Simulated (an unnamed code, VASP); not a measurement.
## Two plane-wave programs on ZnO

The input INCAR:

```
SYSTEM = ZnO
  ALGO = Normal
  EDIFF = 1E-6
  ENCUT = 1340
  GGA = PE
  GGA_COMPAT = .FALSE.
  ISIF = 2
  ISMEAR = 0
  LASPH = .TRUE.
  LCHARG = .FALSE.
  LREAL = .FALSE.
  LWAVE = .FALSE.
  NBANDS = 26
  NELM = 120
  PREC = Accurate
  SIGMA = 0.01
```

KPOINTS

```
k-points
0
G
  9 9 4
  0 0 0
```

Contents of POSCAR:

```
ZnO
1.0
    3.2462613205      0.0000000000      0.0000000000
   -1.6231306603      2.8113447709      0.0000000000
    0.0000000000      0.0000000000      5.2404300779
Zn O
2 2
Direct
    0.3333333333      0.6666666667     -0.0020276137
    0.6666666667      0.3333333333      0.4979723863
    0.3333333333      0.6666666667      0.3770276137
    0.6666666667      0.3333333333      0.8770276137
```

Input for the unnamed code:

```yaml
crystal:
  lattice:
    - [3.2462613205, 0.0, 0.0]
    - [-1.6231306603, 2.8113447709, 0.0]
    - [0.0, 0.0, 5.2404300779]
  atoms:
    - { symbol: Zn, position: [0.3333333333, 0.6666666667, -0.0020276137] }
    - { symbol: Zn, position: [0.6666666667, 0.3333333333, 0.4979723863] }
    - { symbol: O, position: [0.3333333333, 0.6666666667, 0.3770276137] }
    - { symbol: O, position: [0.6666666667, 0.3333333333, 0.8770276137] }
kpoints:
  mp_grid: { grid: [9, 9, 4] }
hamiltonian:
  xc: pbe
scf:
  occupations: { method: fixed }
  n_extra_bands: 5
output:
  forces: true
  stress: true
  eigenvalues: true
```

Alike in both runs: task single point; functional PBE; k mesh 9 × 9 × 4; no spin polarisation.

|  | VASP | unnamed code |
| --- | --- | --- |
| version | VASP 6.6.1 | unnamed code |
| potentials or method | VASP PAW PBE potentials, release 64 (Zn, O_h) | plane waves, PAW |
| plane-wave cutoff (eV) | 1340 | 420 |
| occupations | gaussian, width 0.01 eV | fixed |
| valence electrons in the cell | 36 | 36 |

|  | VASP | unnamed code | unnamed code less VASP |
| --- | --- | --- | --- |
| gap on the k mesh at the Fermi level (eV) | 0.77 | 0.79 | +0.012 |
| pressure (GPa) | 5.1 | 4.2 | -0.86 |
| traceless stress, the component that is largest in VASP (GPa) | -0.05 | -0.04 | +0.012 |

Run times:

|  | unnamed code | VASP |
| --- | --- | --- |
| wall time | 2.1 s | not given |
| run on | 2 threads | 1 core |
| processor | Intel Xeon Platinum 8488C (Sapphire Rapids) | Intel Xeon 6975P-C (Granite Rapids) |
| launch command | `dft run input.yaml --threads 2 --pin off --max-ram 3686MiB --backend cpu --events-out ev --progress --plain --runs-dir out` | `mpirun -np 1 vasp_std > vasp.out` |

Each time is that of a single run on a shared host, so it is rough. A run may also have computed things that aren't shown. The unnamed code was a development build. These times show the scale of the cost.
